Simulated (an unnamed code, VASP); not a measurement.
**PbO in VASP and in the unnamed code**

```
Pb O
1.0
     3.97808    0.00000    0.00000
     0.00000    3.97808    0.00000
     0.00000    0.00000    5.01271
Pb O
2 2
Direct
  0.50000 0.00000 0.23680
  0.00000 0.50000 0.76320
  0.00000 0.00000 0.00000
  0.50000 0.50000 0.00000
```

Alike in both runs: task relaxation of cell and atoms; functional PBEsol; k mesh 8 × 8 × 6; occupations gaussian, width 0.02 eV; no spin polarisation.

|  | VASP | unnamed code |
| --- | --- | --- |
| version | VASP 6.6.1 | unnamed code |
| potentials or method | VASP PAW PBE potentials, release 64 (Pb_d, O) | scalar-relativistic, plane waves, PAW |
| plane-wave cutoff (eV) | 600 | 420 |
| valence electrons in the cell | 40 | 40 |

VASP gave:

| Quantity | Value |
| --- | --- |
| gap on the k mesh at the Fermi level, each at its own relaxed structure (eV) | 1.21 |
| relaxed volume (Å³/atom) | 20.09 |
| relaxed length of the cell vector where the two differ most in proportion (Å) | 5.048 |

Which values does the unnamed code return?

gap on the k mesh at the Fermi level, each at its own relaxed structure (eV): 1.23; relaxed volume (Å³/atom): 20.18; relaxed length of the cell vector where the two differ most in proportion (Å): 5.075.

VASP's potentials were made for PBE, not for PBEsol.

Spin-orbit coupling is off throughout.

Time and hardware:

- unnamed code: 34 s of wall time on 2 threads of an Arm Neoverse V1, started by `dft run input.yaml --threads 2 --pin off --max-ram 5632MiB --backend cpu --events-out ev --progress --plain --runs-dir out`.

Each run was timed once on a host shared with other jobs, which can slow it. The unnamed code's time covers its whole relaxation, of 8 steps. The unnamed code was a development build.
